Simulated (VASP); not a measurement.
Wanted: the native input for a VASP 6.6.1 run.

```
Task                    : single point
Functional              : PBE
Potentials or basis     : VASP PAW PBE potentials, release 64 (F, Ca_sv)
Cutoff                  : 520 eV
k mesh                  : 11 × 11 × 11
Occupations             : fermi-dirac, width 0.05 eV
Spin                    : no spin polarisation
Dipole correction       : no
k mesh for the DOS      : 17 × 17 × 17
Occupations for the DOS : tetrahedron
Further INCAR settings  : ALGO = Normal; EDIFF = 1e-06; NBANDS = 20
```

Ca2F (CdCl2 type):

```
CELL_PARAMETERS angstrom
1.87359 -1.08172 6.40095
0.00000 2.16344 6.40095
-1.87359 -1.08172 6.40095
ATOMIC_POSITIONS crystal
F 0.00000 0.00000 0.00000
Ca 0.24758 0.24758 0.24758
Ca 0.75242 0.75242 0.75242
```

The input as run:

POSCAR

```
Ca2F
1.0
    1.8735913108     -1.0817184477      6.4009522777
    0.0000000000      2.1634368953      6.4009522777
   -1.8735913108     -1.0817184477      6.4009522777
F Ca
1 2
Direct
    0.0000000000      0.0000000000      0.0000000000
    0.2475773360      0.2475773360      0.2475773360
    0.7524226640      0.7524226640      0.7524226640
```

INCAR.step1

```
ALGO = Normal
EDIFF = 1E-6
ENCUT = 520
GGA = PE
GGA_COMPAT = False
ISIF = 2
ISMEAR = -1
LASPH = True
LCHARG = True
LORBIT = 11
LREAL = False
LWAVE = False
NBANDS = 20
NEDOS = 2001
NELM = 120
PREC = Accurate
SIGMA = 0.05
```

KPOINTS.step1

```
k-points
0
Gamma
  11 11 11
```

INCAR.step2

```
ALGO = Normal
EDIFF = 1E-6
ENCUT = 520
GGA = PE
GGA_COMPAT = False
ICHARG = 11
ISIF = 2
ISMEAR = -5
LASPH = True
LCHARG = False
LORBIT = 10
LREAL = False
LWAVE = False
NBANDS = 20
NEDOS = 1001
NELM = 120
PREC = Accurate
SIGMA = 0.05
```

KPOINTS.step2

```
k-points
0
Gamma
  17 17 17
```

Potentials or basis: VASP PAW PBE potentials, release 64 (F, Ca_sv).

Run with:

```sh
$ cat potpaw_PBE.64/F/POTCAR potpaw_PBE.64/Ca_sv/POTCAR > POTCAR
$ cp INCAR.step1 INCAR
$ cp KPOINTS.step1 KPOINTS
$ mpirun -np 1 vasp_std > vasp.out
$ cp INCAR.step2 INCAR
$ cp KPOINTS.step2 KPOINTS
$ mpirun -np 1 vasp_std > vasp.out
```

It gave:

```yaml
Valence_electrons_inside_the_program's_atomic_spheres: F 6.05; Ca 8.10
```

Wall time 28 min on 1 thread of Oxide Virtual Turin-like Processor, on a shared host, peak memory 0.83 GiB.
